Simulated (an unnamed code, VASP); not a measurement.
**SnS2 in VASP and in the unnamed code**

The input INCAR:

```
SYSTEM = SnS2
PREC = Accurate
ENCUT = 500
EDIFF = 1E-6
ISMEAR = 0
SIGMA = 0.5
LREAL = .False.
LASPH = .True.
NELM = 120
ALGO = Normal
ISIF = 2
LWAVE = .False.
LCHARG = .False.
GGA = PE
NBANDS = 20
GGA_COMPAT = .False.
```

Contents of KPOINTS:

```
Automatic mesh
0
Gamma
  6 6 4
  0 0 0
```

Contents of POSCAR:

```
SnS2
1.0
    3.6607548100      0.0000000000      0.0000000000
   -1.8303774050      3.1703066624      0.0000000000
    0.0000000000      0.0000000000      5.9617808746
Sn S
1 2
Direct
    0.0000000000      0.0000000000      0.0000000000
    0.3333333333      0.6666666667      0.2455905346
    0.6666666667      0.3333333333      0.7544094654
```

Input for the unnamed code:

```yaml
crystal:
  lattice:
    - [3.66075481, 0.0, 0.0]
    - [-1.830377405, 3.1703066624, 0.0]
    - [0.0, 0.0, 5.9617808746]
  atoms:
    - { symbol: Sn, position: [0.0, 0.0, 0.0] }
    - { symbol: S, position: [0.3333333333, 0.6666666667, 0.2455905346] }
    - { symbol: S, position: [0.6666666667, 0.3333333333, 0.7544094654] }
kpoints:
  mp_grid: { grid: [6, 6, 4] }
hamiltonian:
  xc: pbe
scf:
  occupations: { method: gaussian, width: 0.5 }
  n_extra_bands: 4
output:
  forces: true
  stress: true
  eigenvalues: true
```

Alike in both runs: task single point; functional PBE; k mesh 6 × 6 × 4; occupations gaussian, width 0.5 eV; no spin polarisation.

```csv
,VASP,unnamed code
version,VASP 6.6.1,unnamed code
potentials or method,"VASP PAW PBE potentials, release 64 (Sn_d, S)",plane waves
plane-wave cutoff (eV),500,420
valence electrons in the cell,26,26
```

The unnamed code gave:

```
pressure (GPa)                     : 3.1
rms of the force components (eV/Å) : 0.104
```

Problem. What did VASP give for the same quantities?

Solution. Pressure (GPa): 3.0; rms of the force components (eV/Å): 0.100.

Atom by atom the forces differ by 0.003 eV/Å (rms over components). The functional is the same, so the differences come from potentials, cutoffs and numerics.

Time and hardware:

|  | VASP | unnamed code |
| --- | --- | --- |
| wall time | not given | 0.9 s |
| run on | 1 core | 4 threads |
| processor | Intel Xeon Platinum 8488C (Sapphire Rapids) | Arm Neoverse N1 |
| launch command | `mpirun -np 1 vasp_std > vasp.out` | `dft run input.yaml --threads 4 --pin off --max-ram 3686MiB --backend cpu --events-out ev --progress --plain --runs-dir out` |

Each run was timed once on a host shared with other jobs, which can slow it. A time includes anything else that the run computed. The unnamed code was a development build. These times show the scale of the cost.
